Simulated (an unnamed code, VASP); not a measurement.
## CuI in VASP and in the unnamed code

File POSCAR:

```
CuI
1.0
    0.0000000000      3.0120291186      3.1373295300
    3.0120291186      0.0000000000      3.1373295300
    3.0120291186      3.0120291186      0.0000000000
Cu I
1 1
Direct
    0.0000000000      0.0000000000      0.0000000000
    0.2500000000      0.2500000000      0.2500000000
```

File INCAR.step1:

```
PREC = Accurate
ENCUT = 520
EDIFF = 1E-5
ISMEAR = 0
SIGMA = 0.01
LREAL = False
LASPH = True
NELM = 60
ALGO = Normal
ISIF = 2
LWAVE = True
LCHARG = False
GGA = PE
NBANDS = 16
KPAR = 2
```

File INCAR.step2:

```
PREC = Accurate
ENCUT = 520
EDIFF = 1E-6
ISMEAR = 0
SIGMA = 0.01
LREAL = False
LASPH = True
NELM = 60
ALGO = Normal
ISIF = 2
LWAVE = False
LCHARG = False
GGA = PE
LHFCALC = True
HFSCREEN = 0.2079
PRECFOCK = Normal
ISTART = 1
NBANDS = 16
KPAR = 2
```

Contents of KPOINTS:

```
Automatic mesh
0
Gamma
  6 6 6
```

Input for the unnamed code:

```yaml
crystal:
  lattice:
    - [0.0, 3.0120291186, 3.13732953]
    - [3.0120291186, 0.0, 3.13732953]
    - [3.0120291186, 3.0120291186, 0.0]
  atoms:
    - { symbol: Cu, position: [0.0, 0.0, 0.0] }
    - { symbol: I, position: [0.25, 0.25, 0.25] }
kpoints:
  mp_grid: { grid: [6, 6, 6] }
  band_path:
    path:
      - [0.0, 0.0, 0.0]
      - [-0.5, -0.5, 0.0]
      - [-0.375, -0.375, 0.25]
      - [-0.375, 0.0, 0.375]
      - [0.0, 0.0, 0.5]
      - [-0.5, -0.25, 0.25]
    npoints: 1
hamiltonian:
  xc: hse06
scf:
  occupations: { method: fixed }
  n_extra_bands: 4
output:
  forces: true
  stress: true
  eigenvalues: true
```

Change from the starting cell: uniaxial_z strain +4.2%.

Alike in both runs: task single point; functional HSE06; k mesh 6 × 6 × 6; no spin polarisation.

|  | VASP | unnamed code |
| --- | --- | --- |
| version | VASP 6.6.1 | unnamed code |
| potentials or method | VASP PAW PBE potentials, release 64 (Cu, I) | plane waves, PAW |
| plane-wave cutoff (eV) | 520 | 420 |
| occupations | gaussian, width 0.01 eV | fixed |
| valence electrons in the cell | 18 | 36 |

VASP gave:

```
gap on the k mesh at the Fermi level (eV)                     : 2.51
pressure (GPa)                                                : -0.5
traceless stress, the component that is largest in VASP (GPa) : -0.49
```

Which values does the unnamed code return?

gap on the k mesh at the Fermi level (eV): 2.56; pressure (GPa): -0.2; traceless stress, the component that is largest in VASP (GPa): -0.49.

VASP's potentials hold 18 valence electrons a cell and the unnamed code's 36, so a difference there can come from the potentials and not from the codes. The unnamed code's warnings: stress exchange threshold loose, stress scf threshold loose.

Spin-orbit coupling is off throughout.
